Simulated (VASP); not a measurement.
Write the native input for VASP 6.6.1 that does the following.

```
Task                   : single point
Functional             : LDA
Potentials or basis    : VASP PAW LDA potentials, release 64 (Mn_pv)
Cutoff                 : 520 eV
k mesh                 : 17 × 17 × 9
Occupations            : fermi-dirac, width 0.1 eV
Spin                   : no spin polarisation
Dipole correction      : no
Further INCAR settings : ALGO = Normal; EDIFF = 1e-06; NBANDS = 20
```

The structure of Mn lies in POSCAR:

```
Mn
1.0
   -1.3788802109      1.6779116064      1.2298670101
    1.6779116064     -1.3788802109      1.2298670101
    2.8041181435      2.8041181435     -0.6821904616
Mn
2
Direct
    0.0416635149      0.9583364851      0.0000000000
    0.7083364851      0.2916635149      0.5000000000
```

This cell differs from its parent crystal: volume scaled by 1.08.

These files were run (other wordings do the same):

INCAR

```
PREC = Accurate
ENCUT = 520
EDIFF = 1E-6
ISMEAR = -1
SIGMA = 0.1
LREAL = F
LASPH = T
NELM = 60
ALGO = Normal
ISIF = 2
LWAVE = F
LCHARG = T
GGA = CA
LELF = T
LVHAR = T
NBANDS = 20
```

KPOINTS

```
Automatic mesh
0
Gamma
  17 17 9
```

Potentials or basis: VASP PAW LDA potentials, release 64 (Mn_pv).

Run with:

```console
$ cat potpaw_LDA.64/Mn_pv/POTCAR > POTCAR
$ mpirun -np 1 vasp_std > vasp.out
```

It gave:

```json
{
  "Pressure": "-21.2 GPa",
  "Band gap on the k mesh": "zero (band 13 reaches 10.98 eV, above the bottom of band 14 at 9.05 eV)"
}
```

Caveat: the run has no spin polarisation.

Run time: 85 s on 1 thread of Intel(R) Xeon(R) 6975P-C (Granite Rapids), on a shared host, peak memory 0.32 GiB.
